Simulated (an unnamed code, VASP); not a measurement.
# One calculation of HfB, two programs

File INCAR:

```
SYSTEM = HfB
PREC = Accurate
ENCUT = 520
EDIFF = 1E-6
ISMEAR = 0
SIGMA = 0.15
LREAL = .FALSE.
LASPH = .TRUE.
NELM = 100
ALGO = Normal
ISIF = 2
LWAVE = .FALSE.
LCHARG = .FALSE.
GGA = PE
NBANDS = 14
```

Contents of KPOINTS:

```
regular mesh
0
G
  16 16 16
  0 0 0
```

Contents of POSCAR:

```
HfB
1.0
    0.0000000000      2.4168788130      2.4168788130
    2.2476972961      0.0000000000      2.4168788130
    2.2476972961      2.4168788130      0.0000000000
Hf B
1 1
Direct
    0.4992607628      0.5007392372      0.5007392372
    0.0122058251     -0.0122058251     -0.0122058251
```

Input for the unnamed code:

```yaml
crystal:
  lattice:
    - [0.0, 2.416878813, 2.416878813]
    - [2.2476972961, 0.0, 2.416878813]
    - [2.2476972961, 2.416878813, 0.0]
  atoms:
    - { symbol: Hf, position: [0.4992607628, 0.5007392372, 0.5007392372] }
    - { symbol: B, position: [0.0122058251, -0.0122058251, -0.0122058251] }
basis:
  ecutwfc: 520.0
kpoints:
  mp_grid: { grid: [16, 16, 16] }
hamiltonian:
  xc: pbe
scf:
  occupations: { method: gaussian, width: 0.15 }
output:
  forces: true
  stress: true
  eigenvalues: true
```

Change from the starting cell: mode 4 frozen in at -0.059 Å, normal strain along x -0.0700.

Alike in both runs: task single point; functional PBE; k mesh 16 × 16 × 16; occupations gaussian, width 0.15 eV; no spin polarisation.

|  | VASP | unnamed code |
| --- | --- | --- |
| version | VASP 6.6.1 | unnamed code |
| potentials or method | VASP PAW PBE potentials, release 64 (Hf_pv, B) | scalar-relativistic, plane waves, PAW |
| plane-wave cutoff (eV) | 520 | 520 |
| valence electrons in the cell | 13 | 29 |

|  | VASP | unnamed code | unnamed code less VASP |
| --- | --- | --- | --- |
| gap on the k mesh at the Fermi level (eV) | none | none | - |
| pressure (GPa) | 16.6 | 16.1 | -0.49 |
| traceless stress, the component that is largest in VASP (GPa) | 22.58 | 22.26 | -0.320 |
| rms of the force components (eV/Å) | 0.529 | 0.526 | -0.0032 |

Atom by atom the forces differ by 0.003 eV/Å (rms over components). A gap of «none» marks a metal or a gap that the smearing closes. VASP's potentials hold 13 valence electrons a cell and the unnamed code's 29, so a difference there can come from the potentials and not from the codes.

Neither program's run includes spin-orbit coupling.

How long it took:

- unnamed code: 20 s of wall time on 1 thread of an Arm Neoverse V1, started by `dft run input.yaml --threads 1 --pin off --max-ram 2048MiB --backend cpu --events-out ev --progress --plain --runs-dir out`.

Each time is that of a single run on a shared host, so it is rough. A time includes anything else that the run computed. The unnamed code was a development build. These times show the scale of the cost.
